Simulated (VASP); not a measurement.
# Be3Se4 (P-43m) in VASP: single point with PBE

Aim: the single point of Be3Se4 with PBE.

Everything below comes from runs of VASP 6.6.1. Logs are shortened: lines on timing, memory, paths and dates and some standing lists are left out, and cuts for length are marked.

## 1. The cell of the first run

The structure is cubic, space group P-43m (No. 215). Conventional cell: a = 5.120 Å, b = 5.120 Å, c = 5.120 Å, α = 90.00°, β = 90.00°, γ = 90.00°. Within 2.9 Å of Be (site symmetry -42m) lie 4 Se at 2.22 Å. Se (site symmetry 3m) has 3 Be at 2.22 Å within 2.9 Å.

## 2. Single point, PBE (atoms taken out)

Input file INCAR:

```
SYSTEM = Be3Se4
ALGO = Normal
EDIFF = 1E-6
ENCUT = 600
GGA = PE
GGA_COMPAT = .FALSE.
ISIF = 2
ISMEAR = 0
LASPH = .TRUE.
LCHARG = .TRUE.
LELF = .TRUE.
LREAL = .FALSE.
LVHAR = .TRUE.
LWAVE = .FALSE.
NBANDS = 24
NELM = 120
PREC = Accurate
SIGMA = 0.1
```

Input file KPOINTS:

```
k-points
0
G
  4 4 4
  0 0 0
```

Input file POSCAR:

```
Be3Se4
1.0
    5.1204341086      0.0000000000      0.0000000000
    0.0000000000      5.1204341086      0.0000000000
    0.0000000000      0.0000000000      5.1204341086
Be Se
3 4
Direct
    0.5000000000      0.0000000000      0.5000000000
    0.0000000000      0.5000000000      0.5000000000
    0.5000000000      0.5000000000      0.0000000000
    0.7497066707      0.7497066707      0.2502933293
    0.2502933293      0.2502933293      0.2502933293
    0.7497066707      0.2502933293      0.7497066707
    0.2502933293      0.7497066707      0.7497066707
```

Potentials or basis: VASP PAW PBE potentials, release 64 (Be, Se).

Command:

```console
$ cat potpaw_PBE.64/Be/POTCAR potpaw_PBE.64/Se/POTCAR > POTCAR
$ mpirun -np 1 vasp_std > vasp.out
```

OUTCAR:

```text
SYSTEM = Be3Se4
   EDIFF = 1E-6
   ENCUT = 600
   GGA = PE
   ISIF = 2
   ISMEAR = 0
   LASPH = .TRUE.
   LREAL = .FALSE.
   NELM = 120
   PREC = Accurate

 ion  position               nearest neighbor table
   1  0.500  0.000  0.500-   4 2.22   5 2.22   6 2.22   7 2.22
   2  0.000  0.500  0.500-   4 2.22   5 2.22   6 2.22   7 2.22
   3  0.500  0.500  0.000-   4 2.22   5 2.22   6 2.22   7 2.22
   4  0.750  0.750  0.250-   1 2.22   2 2.22   3 2.22
   5  0.250  0.250  0.250-   1 2.22   2 2.22   3 2.22
   6  0.750  0.250  0.750-   1 2.22   2 2.22   3 2.22
   7  0.250  0.750  0.750-   1 2.22   2 2.22   3 2.22

  LATTYP: Found a simple cubic cell.
 ALAT       =     5.1204341086

  Lattice vectors:

 A1 = (   5.1204341086,   0.0000000000,   0.0000000000)
 A2 = (   0.0000000000,   5.1204341086,   0.0000000000)
 A3 = (   0.0000000000,   0.0000000000,   5.1204341086)

Analysis of symmetry for initial positions (statically):
=====================================================================
 Subroutine PRICEL returns:
 Original cell was already a primitive cell.

 Routine SETGRP: Setting up the symmetry group for a
 simple cubic supercell.

 Subroutine GETGRP returns: Found 24 space group operations
 (whereof 24 operations were pure point group operations)
 out of a pool of 48 trial point group operations.

The static configuration has the point symmetry T_d .

Analysis of symmetry for dynamics (positions and initial velocities):
=====================================================================
 Subroutine PRICEL returns:
 Original cell was already a primitive cell.

 Routine SETGRP: Setting up the symmetry group for a
 simple cubic supercell.

 Subroutine GETGRP returns: Found 24 space group operations
 (whereof 24 operations were pure point group operations)
 out of a pool of 48 trial point group operations.

The dynamic configuration has the point symmetry T_d .

 Subroutine INISYM returns: Found 24 space group operations
 (whereof 24 operations are pure point group operations),
 and found     1 'primitive' translations

----------------------------------------------------------------------------------------

                                     Primitive cell

[... 85 lines left out ...]
   EDIFF  = 0.1E-05   stopping-criterion for ELM
   LREAL  =      F    real-space projection
   EDIFFG = 0.1E-04   stopping-criterion for IOM
   NSW    =      0    number of steps for IOM
   IBRION =     -1    ionic relax: 0-MD 1-quasi-New 2-CG
   NFREE  =      0    steps in history (QN), initial steepest desc. (CG)
   ISIF   =      2    stress and relaxation
   ISYM   =      2    0-nonsym 1-usesym 2-fastsym
   POTIM  = 0.5000    time-step for ionic-motion
   TEBEG  =    0.0;   TEEND  =   0.0 temperature during run
   PSTRESS=    0.0 pullay stress
   NELECT =      30.0000    total number of electrons
   NUPDOWN=      -1.0000    fix difference up-down
   EMIN   =  10.00;   EMAX   =-10.00  energy-range for DOS
   EFERMI =   0.00;   METHOD = LEGACY
   ISMEAR =     0;   SIGMA  =   0.10  broadening in eV -4-tet -1-fermi 0-gaus
   EFERMI_NEDOS =   21; number of points for ismear=-14 and -15
   IALGO  =     38    algorithm
   IMIX   =      4    mixing-type and parameters
     AMIX     =   0.40;   BMIX     =  1.00
     AMIX_MAG =   1.60;   BMIX_MAG =  1.00
  volume/ion in A,a.u.               =      19.18       129.43
  Fermi-wavevector in a.u.,A,eV,Ry     =   0.993440  1.877330 13.427913  0.986924
  Thomas-Fermi vector in A             =   2.125322
   LORBIT       =      0    0 simple, 1 ext, 2 COOP (PROOUT), +10 PAW based schemes
   GGA     = PE    functional components
   LHFCALC =     F    Hartree Fock is set to
   AEXX    =    0.0000 exact exchange contribution
   IVDW    =     0    specifies the selected vdW correction
   LEPSILON=     F    determine dielectric tensor
   LRPA    =     F    only Hartree local field effects (RPA)
 non-spin polarized calculation
 Gauss-broadening in eV      SIGMA  =   0.10
  energy-cutoff  :      600.00
  volume of cell :      134.25
 maximum number of plane-waves:      4524
 NGX is ok and might be reduce to    42

 number of electron      30.0000005 magnetization

 Free energy of the ion-electron system (eV)
  ---------------------------------------------------
  ext. energy  EPLUGINS =         0.00000000
  ---------------------------------------------------
  free energy    TOTEN  =       -28.46926837 eV

  energy without entropy =      -28.45251908  energy(sigma->0) =      -28.46089373

 E-fermi :   2.5850     XC(G=0):  -9.2139

 val. band max:        2.5054479784   @ k =   0.5000   0.2500   0.2500
 cond. band min:       2.6369904977   @ k =   0.5000   0.5000   0.0000
 fundamental gap:      0.1315425192
 Fermi energy:         2.5849867493

 k-point     1 :       0.0000    0.0000    0.0000
  band No.  band energies     occupation
      1     -10.9548      2.00000
      2      -9.1808      2.00000
      3      -9.1808      2.00000
      4      -9.1808      2.00000
      5      -2.3732      2.00000
      6      -2.3732      2.00000
[... 259 lines left out ...]
     23       9.1674      0.00000
     24       9.1674      0.00000

------------------------ aborting loop because EDIFF is reached ----------------------------------------

  FORCE on cell =-STRESS in cart. coord.  units (eV):
  Direction    XX          YY          ZZ          XY          YZ          ZX
  --------------------------------------------------------------------------------------
  -------------------------------------------------------------------------------------
  Total       -0.0226206     -0.0226206     -0.0226206     -0.0000000      0.0000000      0.0000000
  in kB       -0.2699574     -0.2699574     -0.2699574     -0.0000000      0.0000000      0.0000000
  external PRESSURE =      -0.2699574 kB  Pullay stress =       0.0000000 kB

 VOLUME and BASIS-vectors are now :
 -----------------------------------------------------------------------------
  energy-cutoff  :      600.00
  volume of cell :      134.25
      direct lattice vectors                 reciprocal lattice vectors
     5.120434109  0.000000000  0.000000000     0.195295941  0.000000000  0.000000000
     0.000000000  5.120434109  0.000000000     0.000000000  0.195295941  0.000000000
     0.000000000  0.000000000  5.120434109     0.000000000  0.000000000  0.195295941

 POSITION                                       TOTAL-FORCE (eV/Angst)
 -----------------------------------------------------------------------------------
      2.56022      0.00000      2.56022         0.000000      0.000000     -0.000000
      0.00000      2.56022      2.56022         0.000000      0.000000     -0.000000
      2.56022      2.56022      0.00000         0.000000      0.000000     -0.000000
      3.83882      3.83882      1.28161        -0.002487     -0.002487      0.002487
      1.28161      1.28161      1.28161         0.002487      0.002487      0.002487
      3.83882      1.28161      3.83882        -0.002487      0.002487     -0.002487
      1.28161      3.83882      3.83882         0.002487     -0.002487     -0.002487
 -----------------------------------------------------------------------------------
    total drift:                                0.000000      0.000000      0.000000

  FREE ENERGIE OF THE ION-ELECTRON SYSTEM (eV)
  ---------------------------------------------------
  free  energy   TOTEN  =       -28.4692683748 eV

  energy  without entropy=      -28.4525190798  energy(sigma->0) =      -28.46089373
```

OSZICAR:

```text
N       E                     dE             d eps       ncg     rms          rms(c)
DAV:   1     0.136846822711E+03    0.13685E+03   -0.12995E+04   480   0.118E+03
DAV:   2    -0.171731861904E+02   -0.15402E+03   -0.14655E+03   664   0.189E+02
DAV:   3    -0.287191321774E+02   -0.11546E+02   -0.11438E+02   640   0.566E+01
DAV:   4    -0.288874634628E+02   -0.16833E+00   -0.16793E+00   608   0.797E+00
DAV:   5    -0.288898287467E+02   -0.23653E-02   -0.23646E-02   624   0.976E-01    0.636E+00
DAV:   6    -0.285525035094E+02    0.33733E+00   -0.35431E-01   576   0.276E+00    0.359E+00
DAV:   7    -0.284670298799E+02    0.85474E-01   -0.33596E-01   568   0.266E+00    0.687E-01
DAV:   8    -0.284685465312E+02   -0.15167E-02   -0.28253E-02   592   0.870E-01    0.235E-01
DAV:   9    -0.284691731459E+02   -0.62661E-03   -0.16053E-03   616   0.213E-01    0.602E-02
DAV:  10    -0.284692192651E+02   -0.46119E-04   -0.13687E-04   584   0.541E-02    0.251E-02
DAV:  11    -0.284692682376E+02   -0.48972E-04   -0.71869E-05   608   0.433E-02    0.110E-02
DAV:  12    -0.284692683748E+02   -0.13728E-06   -0.66130E-06   616   0.116E-02
   1 F= -.28469268E+02 E0= -.28460894E+02  d E =-.167493E-01
```

Run time: 47 s. Hardware: 1 thread of Intel Xeon 8481C, shared host; peak memory 0.25 GiB.

What came out:

```
Free energy            : -28.4693 eV
Pressure               : 0.0 GPa
Largest force          : 0.004 eV/Å
Band gap on the k mesh : zero (bands 15 and 16 overlap by 0.98 eV)
```

Forces in eV/Å, atoms in the order of the input:
```
Be   0.000  0.000  0.000
Be   0.000  0.000  0.000
Be   0.000  0.000  0.000
Se  -0.002 -0.002  0.002
Se   0.002  0.002  0.002
Se  -0.002  0.002 -0.002
Se   0.002 -0.002 -0.002
```

Caveat: the cell differs from its parent crystal (atoms taken out).

The gap in the log of VASP goes by the Fermi energy; the results here count the filled bands.